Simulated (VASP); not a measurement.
# CuSi16 (a cell with a defect) in VASP: a series of runs

Runs on CuSi16 (a cell with a defect). Level: PBE+D3(BJ). Tasks: single point, relaxation of the atoms.

Program: VASP 6.6.1. These are calculated values, not measurements. Logs are shortened: lines on timing, memory, paths and dates and some standing lists are left out, and cuts for length are marked.

### Step 1. The cell of the first run

The cell holds a defect, 17 atoms: a = 7.679 Å, b = 7.679 Å, c = 7.679 Å, α = 60.00°, β = 60.00°, γ = 60.00°.

### Step 2. Single point, PBE+D3(BJ)

Contents of INCAR:

```
PREC     = Accurate       # precision mode
ENCUT    = 520            # plane-wave cutoff, eV
EDIFF    = 1E-6           # SCF threshold, eV
ISMEAR   = 0              # smearing method
SIGMA    = 0.02           # smearing width, eV
LREAL    = F              # projectors in reciprocal space
LASPH    = T              # aspherical terms in the spheres
NELM     = 120            # most SCF steps
ALGO     = Normal         # electronic algorithm
ISIF     = 2              # what is computed and relaxed
LWAVE    = F              # write WAVECAR
LCHARG   = F              # write CHGCAR
GGA      = PE             # functional
IVDW     = 12             # dispersion correction
NBANDS   = 52             # bands
NELECT   = 74.0         
GGA_COMPAT= F
```

Contents of KPOINTS:

```
regular mesh
0
Gamma
  2 2 2
```

Contents of POSCAR:

```
CuSi16
1.0
    0.0000000000      5.4300000000      5.4300000000
    5.4300000000      0.0000000000      5.4300000000
    5.4300000000      5.4300000000      0.0000000000
Si Cu
16 1
Direct
   -0.0057703499      0.0011421731     -0.0043193370
    0.0920055249      0.1356895028      0.1365994475
   -0.0036488950     -0.0026297422      0.5089094843
    0.1354107735      0.1162851750      0.6242194291
   -0.0057662063      0.5089347145     -0.0043150092
    0.1333031308      0.6278510129      0.1109854512
    0.0376366483      0.4895349908      0.4833020258
    0.1354145488      0.6240812155      0.6242243094
    0.4640335175      0.0156016575      0.0047443831
    0.6232020258      0.1139130755      0.1179651934
    0.5064395028     -0.0196820442      0.5019319521
    0.6249235727      0.1193659300      0.6363451197
    0.5047352670      0.5058352670     -0.0164290055
    0.6232082873      0.6449031308      0.1179707182
    0.5064450276      0.5112975138      0.5019400552
    0.6656031308      0.6096167587      0.6151648250
    0.5648056169      0.3126098527      0.3099654696
```

Potentials or basis: VASP PAW PBE potentials, release 64 (Si, Cu).

Started as:

```bash
cat potpaw_PBE.64/Si/POTCAR potpaw_PBE.64/Cu/POTCAR > POTCAR
mpirun -np 1 vasp_std > vasp.out
```

OUTCAR:

```text
PREC = Accurate
   ENCUT = 520
   EDIFF = 1E-6
   ISMEAR = 0
   LREAL = F
   LASPH = T
   NELM = 120
   ISIF = 2
   GGA = PE
   IVDW = 12
   NELECT = 74.0
 IVDW          = 12

 ion  position               nearest neighbor table
   1  0.994  0.001  0.996-  10 2.33   4 2.33   6 2.34   2 2.35
   2  0.092  0.136  0.137-   9 2.33   3 2.34   1 2.35   5 2.35
   3  0.996  0.997  0.509-  12 2.33   2 2.34   4 2.34   8 2.34
   4  0.135  0.116  0.624-  11 2.33   1 2.33   3 2.34   7 2.35
   5  0.994  0.509  0.996-  14 2.33   8 2.33   6 2.34   2 2.35
   6  0.133  0.628  0.111-  13 2.33   7 2.34   5 2.34   1 2.34
   7  0.038  0.490  0.483-  16 2.33   6 2.34   8 2.35   4 2.35
   8  0.135  0.624  0.624-  15 2.33   5 2.33   3 2.34   7 2.35
   9  0.464  0.016  0.005-  12 2.32   2 2.33  14 2.34  10 2.34
  10  0.623  0.114  0.118-   1 2.33   9 2.34  17 2.37  11 2.41  13 2.46
  11  0.506  0.980  0.502-   4 2.33  16 2.34  17 2.37  10 2.41  12 2.46
  12  0.625  0.119  0.636-   9 2.32   3 2.33  17 2.33  15 2.46  11 2.46
  13  0.505  0.506  0.984-  16 2.32   6 2.33  17 2.33  10 2.46  14 2.46
  14  0.623  0.645  0.118-   5 2.33   9 2.34  17 2.37  15 2.41  13 2.46
  15  0.506  0.511  0.502-   8 2.33  16 2.34  17 2.37  14 2.41  12 2.46
  16  0.666  0.610  0.615-  13 2.32   7 2.33  15 2.34  11 2.34
  17  0.565  0.313  0.310-  13 2.33  12 2.33  11 2.37  15 2.37  14 2.37  10 2.37

  LATTYP: Found a face centered cubic cell.
 ALAT       =    10.8600000000

  Lattice vectors:

 A1 = (   0.0000000000,   5.4300000000,   5.4300000000)
 A2 = (   5.4300000000,   0.0000000000,   5.4300000000)
 A3 = (   5.4300000000,   5.4300000000,   0.0000000000)

Analysis of symmetry for initial positions (statically):
=====================================================================
 Subroutine PRICEL returns:
 Original cell was already a primitive cell.

 Routine SETGRP: Setting up the symmetry group for a
 face centered cubic supercell.

 Subroutine GETGRP returns: Found  1 space group operations
 (whereof  1 operations were pure point group operations)
 out of a pool of 48 trial point group operations.

The static configuration has the point symmetry C_1 .

Analysis of symmetry for dynamics (positions and initial velocities):
=====================================================================
 Subroutine PRICEL returns:
 Original cell was already a primitive cell.

 Routine SETGRP: Setting up the symmetry group for a
 face centered cubic supercell.

 Subroutine GETGRP returns: Found  1 space group operations
 (whereof  1 operations were pure point group operations)
 out of a pool of 48 trial point group operations.

[... 120 lines left out ...]
   ISYM   =      2    0-nonsym 1-usesym 2-fastsym
   POTIM  = 0.5000    time-step for ionic-motion
   TEBEG  =    0.0;   TEEND  =   0.0 temperature during run
   PSTRESS=    0.0 pullay stress
   NELECT =      74.0000    total number of electrons
   NUPDOWN=      -1.0000    fix difference up-down
   EMIN   =  10.00;   EMAX   =-10.00  energy-range for DOS
   EFERMI =   0.00;   METHOD = LEGACY
   ISMEAR =     0;   SIGMA  =   0.02  broadening in eV -4-tet -1-fermi 0-gaus
   EFERMI_NEDOS =   21; number of points for ismear=-14 and -15
   IALGO  =     38    algorithm
   IMIX   =      4    mixing-type and parameters
     AMIX     =   0.40;   BMIX     =  1.00
     AMIX_MAG =   1.60;   BMIX_MAG =  1.00
  volume/ion in A,a.u.               =      18.84       127.11
  Fermi-wavevector in a.u.,A,eV,Ry     =   1.004636  1.898488 13.732283  1.009294
  Thomas-Fermi vector in A             =   2.137265
   LORBIT       =      0    0 simple, 1 ext, 2 COOP (PROOUT), +10 PAW based schemes
   GGA     = PE    functional components
   LHFCALC =     F    Hartree Fock is set to
   AEXX    =    0.0000 exact exchange contribution
   IVDW    =    12    specifies the selected vdW correction
   LEPSILON=     F    determine dielectric tensor
   LRPA    =     F    only Hartree local field effects (RPA)
 non-spin polarized calculation
 Gauss-broadening in eV      SIGMA  =   0.02
  energy-cutoff  :      520.00
  volume of cell :      320.21
 maximum number of plane-waves:      8646
 NGX is ok and might be reduce to    60

 number of electron      73.9999998 magnetization

 Free energy of the ion-electron system (eV)
  ---------------------------------------------------
  ext. energy  EPLUGINS =         0.00000000
  ---------------------------------------------------
  free energy    TOTEN  =       -94.16331906 eV

  energy without entropy =      -94.16331906  energy(sigma->0) =      -94.16331906

 E-fermi :   6.3958     XC(G=0):  -9.6165

 val. band max:        6.3110930568   @ k =   0.0000   0.0000   0.0000
 cond. band min:       6.4800464174   @ k =   0.0000   0.0000   0.0000
 fundamental gap:      0.1689533606
 Fermi energy:         6.3958063446

 k-point     1 :       0.0000    0.0000    0.0000
  band No.  band energies     occupation
      1      -5.8999      2.00000
      2      -3.5542      2.00000
      3      -3.5173      2.00000
      4      -3.4846      2.00000
      5      -3.4710      2.00000
      6      -1.9448      2.00000
[... 405 lines left out ...]
     48      10.4053      0.00000
     49      10.4701      0.00000
 [bands above 49 left out]

------------------------ aborting loop because EDIFF is reached ----------------------------------------

 Edisp (eV)   -5.67545

 E8    (eV) :    -2.3545

  FORCE on cell =-STRESS in cart. coord.  units (eV):
  Direction    XX          YY          ZZ          XY          YZ          ZX
  --------------------------------------------------------------------------------------
  -------------------------------------------------------------------------------------
  Total      -7.08621    -6.71126    -7.08593    -0.07601     0.07650    -1.21035
  in kB     -35.45646   -33.58036   -35.45505    -0.38034     0.38276    -6.05609
  external pressure =      -34.83 kB  Pullay stress =        0.00 kB

 VOLUME and BASIS-vectors are now :
 -----------------------------------------------------------------------------
  energy-cutoff  :      520.00
  volume of cell :      320.21
      direct lattice vectors                 reciprocal lattice vectors
     0.000000000  5.430000000  5.430000000    -0.092081031  0.092081031  0.092081031
     5.430000000  0.000000000  5.430000000     0.092081031 -0.092081031  0.092081031
     5.430000000  5.430000000  0.000000000     0.092081031  0.092081031 -0.092081031

 POSITION                                       TOTAL-FORCE (eV/Angst)
 -----------------------------------------------------------------------------------
      5.41275     10.80521      5.40487        -0.000423     -0.000336     -0.000409
      1.47853      1.24133      1.23638        -0.001189      0.002485      0.001435
      8.17910      8.17356     10.82591        -0.000018     -0.001406     -0.000240
      4.02094      4.12479      1.36671         0.000113      0.000280      0.000305
      8.17008     10.80526      8.16220         0.000185     -0.000370      0.000211
      4.01188      1.32649      4.13307         0.000297      0.001881     -0.000026
[... 9 lines left out ...]
      6.65056      6.95457      6.92444         0.004692     -0.003539     -0.004671
      3.38058      4.75001      4.76437        -0.000193     -0.000153      0.000312
 -----------------------------------------------------------------------------------
    total drift:                               -0.000224     -0.000084      0.000217

  FREE ENERGIE OF THE ION-ELECTRON SYSTEM (eV)
  ---------------------------------------------------
  free  energy   TOTEN  =       -99.8387672396 eV

  energy  without entropy=      -99.8387672395  energy(sigma->0) =      -99.83876724
```

It took 2.7 min on 1 thread of Intel Xeon 8481C, shared host; peak memory 0.55 GiB.

Results:

* Free energy: -99.8388 eV
* Largest force: 0.010 eV/Å
* Dispersion energy per atom: -0.334 eV

Forces on the atoms (eV/Å):
```
Si   0.000  0.000  0.000
Si  -0.001  0.002  0.001
Si   0.000 -0.001  0.000
Si   0.000  0.000  0.000
Si   0.000  0.000  0.000
Si   0.000  0.002  0.000
Si   0.001 -0.003 -0.002
Si   0.000  0.000  0.000
Si  -0.005  0.004  0.005
Si  -0.004 -0.005 -0.004
Si  -0.004  0.005 -0.004
Si   0.005  0.005 -0.005
Si  -0.005 -0.006  0.005
Si   0.004 -0.005  0.003
Si   0.004  0.005  0.004
Si   0.005 -0.004 -0.005
Cu   0.000  0.000  0.000
```

Caveat: the k points lie up to 0.50 Å⁻¹ apart; the cell carries a net charge on a neutralising background, which shifts energy and pressure; the cell is charged against a uniform background, so pressure and absolute levels hang on convention.

(Part 1 of 2 ends here.)
